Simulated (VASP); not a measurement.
# Al2InN3 (Cmc2_1) in VASP: a series of runs

The runs below take Al2InN3 through single point, with PBE.

All numbers are computed with VASP 6.6.1; they aren't measurements. Logs are shortened: lines on timing, memory, paths and dates and some standing lists are left out, and cuts for length are marked.

**1. The cell of the first run**

The structure is orthorhombic, space group Cmc2_1 (No. 36). The conventional cell has a = 9.700 Å, b = 5.579 Å, c = 5.178 Å, α = 90.00°, β = 90.00°, γ = 90.00°. Within 2.5 Å of Al (site symmetry 1) lie 4 N at 1.88 to 1.89 Å. In (site symmetry m) has 4 N at 2.15 to 2.17 Å within 2.8 Å. Within 2.5 Å of N (site symmetry 1) lie 3 Al at 1.88 to 1.89 Å and 1 In at 2.15 Å. Within 2.5 Å of N (site symmetry m) lie 2 Al at 1.88 Å and 2 In at 2.16 to 2.17 Å.

**2. Single point, PBE (11.67 Å³/atom)**

INCAR

```
SYSTEM = Al2InN3
PREC = Accurate ; ENCUT = 520
EDIFF = 1E-6 ; ISMEAR = 0
SIGMA = 0.05 ; LREAL = .False.
LASPH = .True. ; NELM = 80
ALGO = Normal ; ISIF = 2
LWAVE = .False. ; LCHARG = .False.
GGA = PE ; NBANDS = 46
```

KPOINTS

```
Automatic mesh
0
Gamma
  6 6 6
  0 0 0
```

POSCAR

```
Al2InN3
1.0
    4.8500540800     -2.7892950763      0.0000000000
    4.8500540800      2.7892950763      0.0000000000
    0.0000000000      0.0000000000      5.1780602358
Al In N
4 2 6
Direct
    0.0084427086      0.3348641725      0.9917411822
    0.6651358275      0.9915572914      0.9917411822
    0.9915572914      0.6651358275      0.4917411822
    0.3348641725      0.0084427086      0.4917411822
    0.3220722962      0.6779277038      0.9869930315
    0.6779277038      0.3220722962      0.4869930315
    0.0367610679      0.3336262977      0.3556963910
    0.6663737023      0.9632389321      0.3556963910
    0.9632389321      0.6663737023      0.8556963910
    0.3336262977      0.0367610679      0.8556963910
    0.2982358752      0.7017641248      0.4061317922
    0.7017641248      0.2982358752      0.9061317922
```

Potentials or basis: VASP PAW PBE potentials, release 64 (Al, In_d, N).

On the command line:

```
cat potpaw_PBE.64/Al/POTCAR potpaw_PBE.64/In_d/POTCAR potpaw_PBE.64/N/POTCAR > POTCAR
mpirun -np 1 vasp_std > vasp.out
```

OUTCAR:

```text
SYSTEM = Al2InN3
   PREC = Accurate
   ENCUT = 520
   EDIFF = 1E-6
   ISMEAR = 0
   LREAL = .False.
   LASPH = .True.
   NELM = 80
   ISIF = 2
   GGA = PE

 ion  position               nearest neighbor table
   1  0.008  0.335  0.992-   9 1.88  10 1.88  12 1.88   7 1.89   3 3.15   3 3.15   4 3.17   4 3.17
                             2 3.18   2 3.18   5 3.18   6 3.18   5 3.19   6 3.22   5 3.32   2 3.33
   2  0.665  0.992  0.992-  10 1.88   9 1.88  12 1.88   8 1.89   4 3.15   4 3.15   3 3.17   3 3.17
                             1 3.18   1 3.18   5 3.18   6 3.18   5 3.19   6 3.22   5 3.32   1 3.33
   3  0.992  0.665  0.492-   7 1.88   8 1.88  11 1.88   9 1.89   1 3.15   1 3.15   2 3.17   2 3.17
                             4 3.18   4 3.18   6 3.18   5 3.18   6 3.19   5 3.22   6 3.32   4 3.33
   4  0.335  0.008  0.492-   8 1.88   7 1.88  11 1.88  10 1.89   2 3.15   2 3.15   1 3.17   1 3.17
                             3 3.18   3 3.18   6 3.18   5 3.18   6 3.19   5 3.22   6 3.32   3 3.33
   5  0.322  0.678  0.987-   9 2.15  10 2.15  12 2.16  11 2.17   1 3.18   2 3.18   4 3.18   3 3.18
                             2 3.19   1 3.19   4 3.22   3 3.22   6 3.26   6 3.26   2 3.32   1 3.32
   6  0.678  0.322  0.487-   7 2.15   8 2.15  11 2.16  12 2.17   4 3.18   3 3.18   2 3.18   1 3.18
                             4 3.19   3 3.19   2 3.22   1 3.22   5 3.26   5 3.26   4 3.32   3 3.32
   7  0.037  0.334  0.356-   3 1.88   4 1.88   1 1.89   6 2.15
   8  0.666  0.963  0.356-   4 1.88   3 1.88   2 1.89   6 2.15
   9  0.963  0.666  0.856-   1 1.88   2 1.88   3 1.89   5 2.15
  10  0.334  0.037  0.856-   2 1.88   1 1.88   4 1.89   5 2.15
  11  0.298  0.702  0.406-   3 1.88   4 1.88   6 2.16   5 2.17
  12  0.702  0.298  0.906-   1 1.88   2 1.88   5 2.16   6 2.17

  LATTYP: Found a base centered orthorhombic cell.
 ALAT       =     5.5785901526
 B/A-ratio  =     1.7388099672
 C/A-ratio  =     0.9282023046

  Lattice vectors:

 A1 = (  -4.8500540800,  -2.7892950763,   0.0000000000)
 A2 = (   4.8500540800,  -2.7892950763,   0.0000000000)
 A3 = (   0.0000000000,   0.0000000000,   5.1780602358)

Analysis of symmetry for initial positions (statically):
=====================================================================
 Subroutine PRICEL returns:
 Original cell was already a primitive cell.

 Routine SETGRP: Setting up the symmetry group for a
 base centered orthorhombic supercell.

 Subroutine GETGRP returns: Found  4 space group operations
 (whereof  2 operations were pure point group operations)
 out of a pool of  8 trial point group operations.

The static configuration has the point symmetry C_1h.
 The point group associated with its full space group is C_2v.

Analysis of symmetry for dynamics (positions and initial velocities):
=====================================================================
 Subroutine PRICEL returns:
 Original cell was already a primitive cell.

 Routine SETGRP: Setting up the symmetry group for a
 base centered orthorhombic supercell.

 Subroutine GETGRP returns: Found  4 space group operations
 (whereof  2 operations were pure point group operations)
 out of a pool of  8 trial point group operations.

The dynamic configuration has the point symmetry C_1h.
 The point group associated with its full space group is C_2v.

 Subroutine INISYM returns: Found  4 space group operations
 (whereof  2 operations are pure point group operations),
 and found     1 'primitive' translations

----------------------------------------------------------------------------------------

                                     Primitive cell

  volume of cell :     140.1000

  direct lattice vectors                    reciprocal lattice vectors
     4.850054080 -2.789295076  0.000000000     0.103091634 -0.179256761  0.000000000
     4.850054080  2.789295076  0.000000000     0.103091634  0.179256761  0.000000000
     0.000000000  0.000000000  5.178060236     0.000000000  0.000000000  0.193122512

  length of vectors
     5.594925522  5.594925522  5.178060236     0.206787019  0.206787019  0.193122512

  position of ions in fractional coordinates (direct lattice)
     0.008442709  0.334864172  0.991741182
     0.665135828  0.991557291  0.991741182
     0.991557291  0.665135828  0.491741182
     0.334864172  0.008442709  0.491741182
     0.322072296  0.677927704  0.986993031
     0.677927704  0.322072296  0.486993031
     0.036761068  0.333626298  0.355696391
[... 26 lines left out ...]
 Grid dimensions read from file:
 generate k-points for:    6    6    6

 Generating k-lattice:

  Cartesian coordinates                     Fractional coordinates (reciprocal lattice)
     0.017181939 -0.029876127  0.000000000     0.166666667  0.000000000  0.000000000
     0.017181939  0.029876127  0.000000000     0.000000000  0.166666667  0.000000000
     0.000000000  0.000000000  0.032187085     0.000000000  0.000000000  0.166666667

  Length of vectors
     0.034464503  0.034464503  0.032187085

  Shift w.r.t. Gamma in fractional coordinates (k-lattice)
     0.000000000  0.000000000  0.000000000

 Subroutine IBZKPT returns following result:
 ===========================================

 Found     52 irreducible k-points:

 Following reciprocal coordinates:
            Coordinates               Weight
  0.000000  0.000000  0.000000      1.000000
  0.166667  0.000000  0.000000      4.000000
  0.333333 -0.000000  0.000000      4.000000
  0.500000  0.000000  0.000000      2.000000
  0.166667  0.166667  0.000000      2.000000
  0.333333  0.166667  0.000000      4.000000
[... 16 lines left out ...]
  0.333333  0.333333  0.166667      4.000000
  0.500000  0.333333  0.166667      8.000000
 [... further k-points ...]
   k-points           NKPTS =     52   k-points in BZ     NKDIM =     52   number of bands    NBANDS=     46
   number of dos      NEDOS =    301   number of ions     NIONS =     12
   total plane-waves  NPLWV =  70560
   dimension x,y,z NGX =    42 NGY =   42 NGZ =   40
   dimension x,y,z NGXF=    84 NGYF=   84 NGZF=   80
   ions per type =               4   2   6
   NGX,Y,Z   is equivalent  to a cutoff of  12.48, 12.48, 12.84 a.u.
   NGXF,Y,Z  is equivalent  to a cutoff of  24.96, 24.96, 25.68 a.u.
 SYSTEM =  Al2InN3
   PREC   = accura    normal or accurate (medium, high low for compatibility)
   ISTART =      0    job   : 0-new  1-cont  2-samecut
   ICHARG =      2    charge: 1-file 2-atom 10-const
   ISPIN  =      1    spin polarized calculation?
   LNONCOLLINEAR =      F non collinear calculations
   LSORBIT =      F    spin-orbit coupling
   LASPH  =      T    aspherical Exc in radial PAW
   ENCUT  =  520.0 eV  38.22 Ry    6.18 a.u.  10.40 10.40  9.63*2*pi/ulx,y,z
   NELM   =     80;   NELMIN=  2; NELMDL= -5     # of ELM steps
   EDIFF  = 0.1E-05   stopping-criterion for ELM
   LREAL  =      F    real-space projection
   EDIFFG = 0.1E-04   stopping-criterion for IOM
   NSW    =      0    number of steps for IOM
   IBRION =     -1    ionic relax: 0-MD 1-quasi-New 2-CG
   NFREE  =      0    steps in history (QN), initial steepest desc. (CG)
   ISIF   =      2    stress and relaxation
   ISYM   =      2    0-nonsym 1-usesym 2-fastsym
   POTIM  = 0.5000    time-step for ionic-motion
   TEBEG  =    0.0;   TEEND  =   0.0 temperature during run
   PSTRESS=    0.0 pullay stress
   NELECT =      68.0000    total number of electrons
   NUPDOWN=      -1.0000    fix difference up-down
   EMIN   =  10.00;   EMAX   =-10.00  energy-range for DOS
   EFERMI =   0.00;   METHOD = LEGACY
   ISMEAR =     0;   SIGMA  =   0.05  broadening in eV -4-tet -1-fermi 0-gaus
   EFERMI_NEDOS =   21; number of points for ismear=-14 and -15
   IALGO  =     38    algorithm
   IMIX   =      4    mixing-type and parameters
     AMIX     =   0.40;   BMIX     =  1.00
     AMIX_MAG =   1.60;   BMIX_MAG =  1.00
  volume/ion in A,a.u.               =      11.67        78.79
  Fermi-wavevector in a.u.,A,eV,Ry     =   1.286565  2.431255 22.521039  1.655250
  Thomas-Fermi vector in A             =   2.418632
   LORBIT       =      0    0 simple, 1 ext, 2 COOP (PROOUT), +10 PAW based schemes
   GGA     = PE    functional components
   LHFCALC =     F    Hartree Fock is set to
   AEXX    =    0.0000 exact exchange contribution
   IVDW    =     0    specifies the selected vdW correction
   LEPSILON=     F    determine dielectric tensor
   LRPA    =     F    only Hartree local field effects (RPA)
 non-spin polarized calculation
 Gauss-broadening in eV      SIGMA  =   0.05
  energy-cutoff  :      520.00
  volume of cell :      140.10
 maximum number of plane-waves:      3796
 NGX is ok and might be reduce to    42

 number of electron      67.9999996 magnetization

 Free energy of the ion-electron system (eV)
  ---------------------------------------------------
  ext. energy  EPLUGINS =         0.00000000
  ---------------------------------------------------
  free energy    TOTEN  =       -80.69904486 eV

  energy without entropy =      -80.69904486  energy(sigma->0) =      -80.69904486

 E-fermi :   6.6983     XC(G=0): -11.0470

 val. band max:        6.4974834135   @ k =   0.0000   0.0000   0.0000
 cond. band min:       8.8917772460   @ k =   0.0000   0.0000   0.0000
 fundamental gap:      2.3942938325
 Fermi energy:         6.6983040263

 k-point     1 :       0.0000    0.0000    0.0000
  band No.  band energies     occupation
      1      -8.4259      2.00000
      2      -7.7878      2.00000
      3      -7.4356      2.00000
      4      -7.2257      2.00000
      5      -7.1750      2.00000
      6      -7.0417      2.00000
[... 1165 lines left out ...]
     45      15.8290      0.00000
     46      16.0768      0.00000

 [... further k-points ...]
[... 5 lines left out ...]
  --------------------------------------------------------------------------------------
  -------------------------------------------------------------------------------------
  Total        6.6380436      6.5531432      6.3842484      0.0000000      0.0000000      0.0000000
  in kB       75.9123692     74.9414522     73.0099792      0.0000000      0.0000000      0.0000000
  external PRESSURE =      74.6212669 kB  Pullay stress =       0.0000000 kB

 VOLUME and BASIS-vectors are now :
 -----------------------------------------------------------------------------
  energy-cutoff  :      520.00
  volume of cell :      140.10
      direct lattice vectors                 reciprocal lattice vectors
     4.850054080 -2.789295076  0.000000000     0.103091634 -0.179256761  0.000000000
     4.850054080  2.789295076  0.000000000     0.103091634  0.179256761  0.000000000
     0.000000000  0.000000000  5.178060236     0.000000000  0.000000000  0.193122512

 POSITION                                       TOTAL-FORCE (eV/Angst)
 -----------------------------------------------------------------------------------
      1.66506      0.91049      5.13530         0.010981     -0.000221      0.003281
      8.03505      0.91049      5.13530        -0.010981     -0.000221      0.003281
      8.03505     -0.91049      2.54627        -0.010981      0.000221      0.003281
      1.66506     -0.91049      2.54627         0.010981      0.000221      0.003281
      4.85005      0.99259      5.11071         0.000000      0.016182     -0.025512
      4.85005     -0.99259      2.52168         0.000000     -0.016182     -0.025512
      1.79640      0.82804      1.84182         0.026625     -0.018251     -0.018337
      7.90371      0.82804      1.84182        -0.026625     -0.018251     -0.018337
      7.90371     -0.82804      4.43085        -0.026625      0.018251     -0.018337
      1.79640     -0.82804      4.43085         0.026625      0.018251     -0.018337
      4.85005      1.12556      2.10297         0.000000      0.020429      0.055624
      4.85005     -1.12556      4.69201         0.000000     -0.020429      0.055624
 -----------------------------------------------------------------------------------
    total drift:                               -0.000001      0.000000      0.000089

  FREE ENERGIE OF THE ION-ELECTRON SYSTEM (eV)
  ---------------------------------------------------
  free  energy   TOTEN  =       -80.6990448596 eV

  energy  without entropy=      -80.6990448596  energy(sigma->0) =      -80.69904486
```

It took 3.3 min on 1 thread of Intel Xeon 6975P-C (Granite Rapids), shared host; peak memory 0.41 GiB.

Results:

* Free energy: -80.6990 eV
* Pressure: 7.5 GPa
* Largest force: 0.059 eV/Å
* Band gap on the k mesh: 2.39 eV

Forces on the atoms (eV/Å):
```
Al   0.011  0.000  0.003
Al  -0.011  0.000  0.003
Al  -0.011  0.000  0.003
Al   0.011  0.000  0.003
In   0.000  0.016 -0.026
In   0.000 -0.016 -0.026
N    0.027 -0.018 -0.018
N   -0.027 -0.018 -0.018
N   -0.027  0.018 -0.018
N    0.027  0.018 -0.018
N    0.000  0.020  0.056
N    0.000 -0.020  0.056
```

Caveat: the cell stands under pressure; spin-orbit coupling is left out, which moves the levels of the heavy elements.

**3. Single point, PBE (12.16 Å³/atom)**

This run uses another cell than the first one, of 12.16 Å³/atom.

INCAR

```
SYSTEM = Al2InN3
ALGO = Normal ; EDIFF = 1E-6
ENCUT = 520 ; GGA = PE
ISIF = 2 ; ISMEAR = 0
LASPH = .True. ; LCHARG = .False.
LREAL = .False. ; LWAVE = .False.
NBANDS = 46 ; NELM = 60
PREC = Accurate ; SIGMA = 0.05
```

KPOINTS

```
k-points
0
Gamma
  6 6 6
  0 0 0
```

Changes to POSCAR since step 2:

```diff
@@ -2,5 +2,5 @@
 1.0
-    4.8500540800     -2.7892950763      0.0000000000
-    4.8500540800      2.7892950763      0.0000000000
-    0.0000000000      0.0000000000      5.1780602358
+    4.7868803452     -2.9828359349      0.0000000000
+    4.7868803452      2.9828359349      0.0000000000
+    0.0000000000      0.0000000000      5.1106141004
 Al In N
```

Potentials or basis: VASP PAW PBE potentials, release 64 (Al, In_d, N).

On the command line:

```
cat potpaw_PBE.64/Al/POTCAR potpaw_PBE.64/In_d/POTCAR potpaw_PBE.64/N/POTCAR > POTCAR
mpirun -np 1 vasp_std > vasp.out
```

Run time: 3.1 min. Hardware: 1 thread of Intel Xeon 6975P-C (Granite Rapids), shared host; peak memory 0.43 GiB.

The run converged. Its results:

```yaml
Free_energy: -80.2912 eV
Pressure: 0.9 GPa
Largest_force: 0.773 eV/Å
Band_gap_on_the_k_mesh: 2.05 eV
```

Forces on the atoms (eV/Å):
```
Al   0.090 -0.394 -0.452
Al  -0.090 -0.394 -0.452
Al  -0.090  0.394 -0.452
Al   0.090  0.394 -0.452
In   0.000 -0.557 -0.336
In   0.000  0.557 -0.336
N    0.146 -0.568  0.503
N   -0.146 -0.568  0.503
N   -0.146  0.568  0.503
N    0.146  0.568  0.503
N    0.000 -0.472  0.234
N    0.000  0.472  0.234
```

Stress tensor (GPa, compression positive):
```
  7.38   0.00   0.00
  0.00 -13.65   0.00
  0.00   0.00   8.89
```

Levels at points of the mesh, in eV from the valence-band top:
| k point | band 31 | band 32 | band 33 | band 34 | band 35 | band 36 | band 37 | band 38 |
| --- | --- | --- | --- | --- | --- | --- | --- | --- |
| (0.00, 0.00, 0.00) | -0.62 | -0.30 | 0.00 | 0.00 | 2.05 | 4.05 | 5.39 | 5.50 |
| (0.50, 0.00, 0.00) | -0.71 | -0.70 | -0.63 | -0.42 | 4.01 | 4.10 | 5.68 | 5.77 |
| (0.50, 0.50, 0.00) | -0.64 | -0.63 | -0.49 | -0.19 | 4.05 | 4.64 | 5.07 | 6.20 |
| (0.00, 0.00, 0.50) | -0.37 | -0.37 | -0.14 | -0.14 | 4.05 | 4.05 | 6.65 | 6.65 |
| (0.50, 0.00, 0.50) | -1.04 | -1.04 | -0.43 | -0.43 | 4.27 | 4.27 | 5.45 | 5.45 |
| (0.50, 0.50, 0.50) | -0.83 | -0.83 | -0.54 | -0.54 | 4.70 | 4.70 | 5.53 | 5.53 |

Caveat: the stress differs along the axes, from -14 to 9 GPa; spin-orbit coupling is left out, which moves the levels of the heavy elements. A k mesh can miss the band edges.
